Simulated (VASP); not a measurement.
Set up this calculation in VASP 6.6.1, as the native input.

* Task: single point
* Functional: PBEsol
* Potentials or basis: VASP PAW PBE potentials, release 64 (Al)
* Cutoff: 500 eV
* k mesh: 9 × 9 × 3
* Occupations: fermi-dirac, width 0.1 eV
* Spin: no spin polarisation
* Dipole correction: no
* Further INCAR settings: ALGO = Normal; EDIFF = 1e-06; NBANDS = 14

The structure of Al lies in POSCAR:

```
Al
1.0
    2.7405256331      0.0000002798      0.0000000000
   -1.3702630589      2.3733646780      0.0000000000
    0.0000000000      0.0000000000      9.0384053567
Al
4
Direct
    0.0000000000      0.0000000000      0.0000000000
    0.3333333333      0.6666666667      0.2500000000
    0.0000000000      0.0000000000      0.5000000000
    0.6666666667      0.3333333333      0.7500000000
```

This isn't the form of Al at room conditions, which is fcc.

The input as run:

INCAR

```
  PREC = Accurate
  ENCUT = 500
  EDIFF = 1E-6
  ISMEAR = -1
  SIGMA = 0.1
  LREAL = False
  LASPH = True
  NELM = 120
  ALGO = Normal
  ISIF = 2
  LWAVE = False
  LCHARG = False
  GGA = PS
  NBANDS = 14
  GGA_COMPAT = False
```

KPOINTS

```
Automatic mesh
0
Gamma
  9 9 3
```

Potentials or basis: VASP PAW PBE potentials, release 64 (Al).

Run with:

```bash
$ cat potpaw_PBE.64/Al/POTCAR > POTCAR
$ mpirun -np 1 vasp_std > vasp.out
```

It gave:

* Pressure: 10.1 GPa
* Band gap on the k mesh: zero (bands 6 and 7 overlap by 5.38 eV)

Caveat: the cell stands under pressure; the PAW data sets were made with another functional, which shifts forces and pressure a little.

Wall time 16 s on 1 thread of Intel Xeon 8481C, on a shared host, peak memory 0.16 GiB.
